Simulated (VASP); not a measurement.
# HfZrS4 (an interface model) in VASP: single point with PBE+D3(BJ)

Aim: the single point of HfZrS4 (an interface model) with PBE+D3(BJ).

Everything below comes from runs of VASP 6.6.1. Logs are shortened: lines on timing, memory, paths and dates and some standing lists are left out, and cuts for length are marked.

**1. The cell of the first run**

The cell holds layers of an interface, 6 atoms: a = 3.633 Å, b = 3.633 Å, c = 23.980 Å, α = 90.00°, β = 90.00°, γ = 120.00°.

**2. Single point, PBE+D3(BJ)**

Contents of INCAR:

```
ALGO     = Normal         # electronic algorithm
DIPOL    = 0.5 0.5 0.500
EDIFF    = 1E-6           # SCF threshold, eV
ENCUT    = 400            # plane-wave cutoff, eV
GGA      = PE             # functional
GGA_COMPAT= F            
IDIPOL   = 3            
ISIF     = 2              # what is computed and relaxed
ISMEAR   = 0              # smearing method
IVDW     = 12             # dispersion correction
LASPH    = T              # aspherical terms in the spheres
LCHARG   = F              # write CHGCAR
LDIPOL   = T            
LREAL    = F              # projectors in reciprocal space
LWAVE    = F              # write WAVECAR
NBANDS   = 32             # bands
NELM     = 120            # most SCF steps
NELMDL   = -8           
PREC     = Accurate       # precision mode
SIGMA    = 0.04           # smearing width, eV
```

Contents of KPOINTS:

```
k-points
0
Gamma
  12 12 1
```

Contents of POSCAR:

```
HfZrS4
1.0
    3.6331510575      0.0000000000      0.0000000000
   -1.8165755287      3.1464011116      0.0000000000
    0.0000000000      0.0000000000     23.9800000000
S Hf Zr
4 1 1
Direct
    0.3333333333      0.6666666667      0.3081459010
    0.6666666667      0.3333333333      0.4287878503
    0.6666666667      0.3333333333      0.5700781290
    0.3333333333      0.6666666667      0.6921613258
    0.0000000000      0.0000000000      0.3685579710
    0.0000000000      0.0000000000      0.6310177804
```

Potentials or basis: VASP PAW PBE potentials, release 64 (S, Hf_pv, Zr_sv).

Started as:

```console
$ cat potpaw_PBE.64/S/POTCAR potpaw_PBE.64/Hf_pv/POTCAR potpaw_PBE.64/Zr_sv/POTCAR > POTCAR
$ mpirun -np 1 vasp_std > vasp.out
```

OUTCAR:

```text
EDIFF = 1E-6
   ENCUT = 400
   GGA = PE
   ISIF = 2
   ISMEAR = 0
   IVDW = 12
   LASPH = T
   LREAL = F
   NELM = 120
   NELMDL = -8
   PREC = Accurate
 IVDW          = 12

 ion  position               nearest neighbor table
   1  0.333  0.667  0.308-   5 2.55   5 2.55   5 2.55
   2  0.667  0.333  0.429-   5 2.55   5 2.55   5 2.55
   3  0.667  0.333  0.570-   6 2.56   6 2.56   6 2.56
   4  0.333  0.667  0.692-   6 2.56   6 2.56   6 2.56
   5  0.000  0.000  0.369-   2 2.55   2 2.55   2 2.55   1 2.55   1 2.55   1 2.55
   6  0.000  0.000  0.631-   3 2.56   3 2.56   3 2.56   4 2.56   4 2.56   4 2.56

  LATTYP: Found a hexagonal cell.
 ALAT       =     3.6331510575
 C/A-ratio  =     6.6003311232

  Lattice vectors:

 A1 = (   3.6331510575,   0.0000000000,   0.0000000000)
 A2 = (  -1.8165755287,   3.1464011116,   0.0000000000)
 A3 = (   0.0000000000,   0.0000000000,  23.9800000000)

Analysis of symmetry for initial positions (statically):
=====================================================================
 Subroutine PRICEL returns:
 Original cell was already a primitive cell.

 Routine SETGRP: Setting up the symmetry group for a
 hexagonal supercell.

 Subroutine GETGRP returns: Found  6 space group operations
 (whereof  6 operations were pure point group operations)
 out of a pool of 24 trial point group operations.

The static configuration has the point symmetry C_3v.

Analysis of symmetry for dynamics (positions and initial velocities):
=====================================================================
 Subroutine PRICEL returns:
 Original cell was already a primitive cell.

 Routine SETGRP: Setting up the symmetry group for a
 hexagonal supercell.

 Subroutine GETGRP returns: Found  6 space group operations
 (whereof  6 operations were pure point group operations)
 out of a pool of 24 trial point group operations.

The dynamic configuration has the point symmetry C_3v.

 Subroutine INISYM returns: Found  6 space group operations
 (whereof  6 operations are pure point group operations),
 and found     1 'primitive' translations

----------------------------------------------------------------------------------------

                                     Primitive cell

  volume of cell :     274.1238

  direct lattice vectors                    reciprocal lattice vectors
     3.633151058  0.000000000  0.000000000     0.275243166  0.158911716  0.000000000
    -1.816575529  3.146401112  0.000000000     0.000000000  0.317823432  0.000000000
     0.000000000  0.000000000 23.980000000     0.000000000  0.000000000  0.041701418

  length of vectors
     3.633151058  3.633151057 23.980000000     0.317823432  0.317823432  0.041701418

  position of ions in fractional coordinates (direct lattice)
     0.333333333  0.666666667  0.308145901
     0.666666667  0.333333333  0.428787850
     0.666666667  0.333333333  0.570078129
     0.333333333  0.666666667  0.692161326
     0.000000000  0.000000000  0.368557971
     0.000000000  0.000000000  0.631017780

  ion indices of the primitive-cell ions
   primitive index   ion index
                 1           1
                 2           2
                 3           3
                 4           4
                 5           5
                 6           6

----------------------------------------------------------------------------------------

 KPOINTS: k-points

Automatic generation of k-mesh.
 Grid dimensions read from file:
 generate k-points for:   12   12    1

 Generating k-lattice:

  Cartesian coordinates                     Fractional coordinates (reciprocal lattice)
     0.022936931  0.013242643  0.000000000     0.083333333  0.000000000  0.000000000
     0.000000000  0.026485286  0.000000000     0.000000000  0.083333333  0.000000000
     0.000000000  0.000000000  0.041701418     0.000000000  0.000000000  1.000000000

  Length of vectors
     0.026485286  0.026485286  0.041701418

  Shift w.r.t. Gamma in fractional coordinates (k-lattice)
     0.000000000  0.000000000  0.000000000

 Subroutine IBZKPT returns following result:
 ===========================================

 Found     19 irreducible k-points:

 Following reciprocal coordinates:
            Coordinates               Weight
  0.000000  0.000000  0.000000      1.000000
  0.083333  0.000000  0.000000      6.000000
  0.166667  0.000000  0.000000      6.000000
  0.250000  0.000000  0.000000      6.000000
  0.333333  0.000000  0.000000      6.000000
  0.416667  0.000000  0.000000      6.000000
[... 11 lines left out ...]
  0.333333  0.250000  0.000000     12.000000
  0.333333  0.333333  0.000000      2.000000
   k-points           NKPTS =     19   k-points in BZ     NKDIM =     19   number of bands    NBANDS=     32
   number of dos      NEDOS =    301   number of ions     NIONS =      6
   total plane-waves  NPLWV =  92160
   dimension x,y,z NGX =    24 NGY =   24 NGZ =  160
   dimension x,y,z NGXF=    48 NGYF=   48 NGZF=  320
   ions per type =               4   1   1
   NGX,Y,Z   is equivalent  to a cutoff of  10.98, 10.98, 11.09 a.u.
   NGXF,Y,Z  is equivalent  to a cutoff of  21.96, 21.96, 22.18 a.u.
 SYSTEM =  unknown system
   PREC   = accura    normal or accurate (medium, high low for compatibility)
   ISTART =      0    job   : 0-new  1-cont  2-samecut
   ICHARG =      2    charge: 1-file 2-atom 10-const
   ISPIN  =      1    spin polarized calculation?
   LNONCOLLINEAR =      F non collinear calculations
   LSORBIT =      F    spin-orbit coupling
   LASPH  =      T    aspherical Exc in radial PAW
   ENCUT  =  400.0 eV  29.40 Ry    5.42 a.u.   5.92  5.92 39.11*2*pi/ulx,y,z
   NELM   =    120;   NELMIN=  2; NELMDL= -8     # of ELM steps
   EDIFF  = 0.1E-05   stopping-criterion for ELM
   LREAL  =      F    real-space projection
   EDIFFG = 0.1E-04   stopping-criterion for IOM
   NSW    =      0    number of steps for IOM
   IBRION =     -1    ionic relax: 0-MD 1-quasi-New 2-CG
   NFREE  =      0    steps in history (QN), initial steepest desc. (CG)
   ISIF   =      2    stress and relaxation
   ISYM   =      2    0-nonsym 1-usesym 2-fastsym
   POTIM  = 0.5000    time-step for ionic-motion
   TEBEG  =    0.0;   TEEND  =   0.0 temperature during run
   PSTRESS=    0.0 pullay stress
   NELECT =      46.0000    total number of electrons
   NUPDOWN=      -1.0000    fix difference up-down
   EMIN   =  10.00;   EMAX   =-10.00  energy-range for DOS
   EFERMI =   0.00;   METHOD = LEGACY
   ISMEAR =     0;   SIGMA  =   0.04  broadening in eV -4-tet -1-fermi 0-gaus
   EFERMI_NEDOS =   21; number of points for ismear=-14 and -15
   IALGO  =     38    algorithm
   IMIX   =      4    mixing-type and parameters
     AMIX     =   0.40;   BMIX     =  1.00
     AMIX_MAG =   1.60;   BMIX_MAG =  1.00
  volume/ion in A,a.u.               =      45.69       308.31
  Fermi-wavevector in a.u.,A,eV,Ry     =   0.902981  1.706386 11.093842  0.815374
  Thomas-Fermi vector in A             =   2.026251
   LORBIT       =      0    0 simple, 1 ext, 2 COOP (PROOUT), +10 PAW based schemes
   GGA     = PE    functional components
   LHFCALC =     F    Hartree Fock is set to
   AEXX    =    0.0000 exact exchange contribution
   IVDW    =    12    specifies the selected vdW correction
   LEPSILON=     F    determine dielectric tensor
   LRPA    =     F    only Hartree local field effects (RPA)
 non-spin polarized calculation
 Gauss-broadening in eV      SIGMA  =   0.04
  energy-cutoff  :      400.00
  volume of cell :      274.12
 maximum number of plane-waves:      5009
 NGX is ok and might be reduce to    24
   NGX = 11   NGY = 11   NGZ = 79

 dipolmoment           0.000000      0.000000     -0.001414 electrons x Angstroem

 number of electron      46.0000001 magnetization

 dipolmoment           0.000000      0.000000      0.002842 electrons x Angstroem

 Free energy of the ion-electron system (eV)
  ---------------------------------------------------
  ext. energy  EPLUGINS =         0.00000000
  ---------------------------------------------------
  free energy    TOTEN  =       -44.30923105 eV

  energy without entropy =      -44.30923105  energy(sigma->0) =      -44.30923105

 E-fermi :  -1.1260     XC(G=0):  -5.1660

 val. band max:       -1.3034994726   @ k =   0.0000   0.0000   0.0000
 cond. band min:      -0.3040614503   @ k =   0.5000   0.0000   0.0000
 fundamental gap:      0.9994380223
 Fermi energy:        -1.1260153954

 k-point     1 :       0.0000    0.0000    0.0000
  band No.  band energies     occupation
      1     -50.1447      2.00000
      2     -32.0106      2.00000
      3     -31.8986      2.00000
      4     -31.8986      2.00000
      5     -28.2189      2.00000
      6     -28.0539      2.00000
[... 24 lines left out ...]
     31       3.8969      0.00000
     32       4.1174      0.00000

 k-point     2 :       0.0833    0.0000    0.0000
  band No.  band energies     occupation
      1     -50.1433      2.00000
      2     -32.0081      2.00000
      3     -31.9115      2.00000
      4     -31.9015      2.00000
      5     -28.2146      2.00000
      6     -28.0737      2.00000
[... 24 lines left out ...]
     31       3.8527      0.00000
     32       3.9433      0.00000
[... 558 lines left out ...]
     31       4.2156      0.00000
     32       4.5792      0.00000

 k-point    19 :       0.3333    0.3333    0.0000
  band No.  band energies     occupation
      1     -50.1205      2.00000
      2     -32.0297      2.00000
      3     -32.0294      2.00000
      4     -31.9688      2.00000
      5     -28.2512      2.00000
      6     -28.2506      2.00000
[... 24 lines left out ...]
     31       4.0839      0.00000
     32       4.6107      0.00000

------------------------ aborting loop because EDIFF is reached ----------------------------------------

 vacuum level on the upper side and lower side of the slab       (xc-potential included)        -0.090        -0.143

 Edisp (eV)   -1.64687

 E8    (eV) :    -0.7252

  FORCE on cell =-STRESS in cart. coord.  units (eV):
  Direction    XX          YY          ZZ          XY          YZ          ZX
  --------------------------------------------------------------------------------------
  -------------------------------------------------------------------------------------
  Total      -0.47877    -0.47877    -0.24275    -0.00000     0.00000     0.00000
  in kB      -2.79827    -2.79827    -1.41882    -0.00000     0.00000     0.00000
  external pressure =       -2.34 kB  Pullay stress =        0.00 kB

 VOLUME and BASIS-vectors are now :
 -----------------------------------------------------------------------------
  energy-cutoff  :      400.00
  volume of cell :      274.12
      direct lattice vectors                 reciprocal lattice vectors
     3.633151058  0.000000000  0.000000000     0.275243166  0.158911716  0.000000000
    -1.816575529  3.146401112  0.000000000     0.000000000  0.317823432  0.000000000
     0.000000000  0.000000000 23.980000000     0.000000000  0.000000000  0.041701418

 POSITION                                       TOTAL-FORCE (eV/Angst)
 -----------------------------------------------------------------------------------
     -0.00000      2.09760      7.38934         0.000000     -0.000000      0.063748
      1.81658      1.04880     10.28233        -0.000000     -0.000000     -0.065794
      1.81658      1.04880     13.67047        -0.000000     -0.000000     -0.005915
     -0.00000      2.09760     16.59803         0.000000     -0.000000      0.009042
      0.00000      0.00000      8.83802        -0.000000     -0.000000      0.000620
      0.00000      0.00000     15.13181        -0.000000      0.000000     -0.001700
 -----------------------------------------------------------------------------------
    total drift:                               -0.000000      0.000000     -0.000633

  FREE ENERGIE OF THE ION-ELECTRON SYSTEM (eV)
  ---------------------------------------------------
  free  energy   TOTEN  =       -45.9560977092 eV

  energy  without entropy=      -45.9560977092  energy(sigma->0) =      -45.95609771

 vacuum level on the upper side and lower side of the slab         5.010         4.951
```

Run time: 4.4 min. Hardware: 1 thread of Intel Xeon 8481C, shared host; peak memory 0.35 GiB.

What came out:

```yaml
Free_energy: -45.9561 eV
Largest_force: 0.066 eV/Å
Band_gap_on_the_k_mesh: 1.00 eV (least direct gap 1.68 eV)
Dispersion_energy_per_atom: -0.274 eV
```

Forces on the atoms (eV/Å):
```
S    0.000  0.000  0.064
S    0.000  0.000 -0.066
S    0.000  0.000 -0.006
S    0.000  0.000  0.009
Hf   0.000  0.000  0.001
Zr   0.000  0.000 -0.002
```

Caveat: spin-orbit coupling is left out, which moves the levels of the heavy elements.
